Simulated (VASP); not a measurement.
# GaSb3: relaxation of cell and atoms with PBE

The system is GaSb3.

```
Ga Sb
1.0
     5.13000    0.00000    0.00000
     0.00000    5.13000    0.00000
     0.00000    0.00000    5.13000
Ga Sb
1 3
Cartesian
  0.0000 0.0000 0.0000
  2.5650 0.0000 0.0000
  0.0000 0.0000 2.5650
  0.0000 2.5650 0.0000
```

```
Program                : VASP 6.6.1
Task                   : relaxation of cell and atoms
Functional             : PBE
Potentials or basis    : VASP PAW PBE potentials, release 64 (Ga_d, Sb)
Cutoff                 : 500 eV
k mesh                 : 5 × 5 × 5
Occupations            : gaussian, width 0.02 eV
Spin                   : no spin polarisation
Target pressure        : 15 GPa
Dipole correction      : no
Further INCAR settings : ALGO = Normal; EDIFF = 1e-07; IBRION = 2; EDIFFG = -0.03; NSW = 80; ISIF = 3
```

```json
{"Relaxed volume": "30.04 Å³/atom", "Relaxed cell": "a = 4.935 Å, b = 4.935 Å, c = 4.935 Å, α = 90.00°, β = 90.00°, γ = 90.00°", "Space group after relaxing (to 0.1 Å)": "Pm-3m (No. 221)", "Energy change on relaxing (the run minimises the enthalpy)": "+239.6 meV/atom", "Ionic steps": "4", "Pressure after relaxing": "14.9 GPa", "Band gap on the k mesh": "zero (bands 14 and 15 overlap by 1.13 eV)"}
```

Step by step:
```
step  energy change (eV)  largest force (eV/Å)  pressure (GPa)  volume (Å³)
   1              0.0000                0.0000            6.53       135.01
   2              3.4380                0.0000           33.80       103.07
   3              0.9133                0.0000           14.56       120.64
   4              0.9584                0.0000           14.92       120.15
```

Final structure:
```
Ga Sb
1.0
     4.93451    0.00000    0.00000
     0.00000    4.93451    0.00000
     0.00000    0.00000    4.93451
Ga Sb
1 3
Direct
  0.00000 0.00000 0.00000
  0.50000 0.00000 0.00000
  0.00000 0.00000 0.50000
  0.00000 0.50000 0.00000
```

Levels at points of the mesh, in eV from the Fermi level:
| k point | band 11 | band 12 | band 13 | band 14 | band 15 | band 16 | band 17 | band 18 |
| --- | --- | --- | --- | --- | --- | --- | --- | --- |
| (0.00, 0.00, 0.00) | -5.76 | -2.58 | 0.34 | 0.34 | 0.34 | 0.94 | 0.94 | 0.94 |

Wall time 100 s on 1 thread of Intel Xeon 8481C, with other jobs on the host, peak memory 0.26 GiB.

Caveat: the cell is relaxed towards a set pressure, so the run minimises the enthalpy, not the energy; spin-orbit coupling is left out, which moves the levels of the heavy elements.
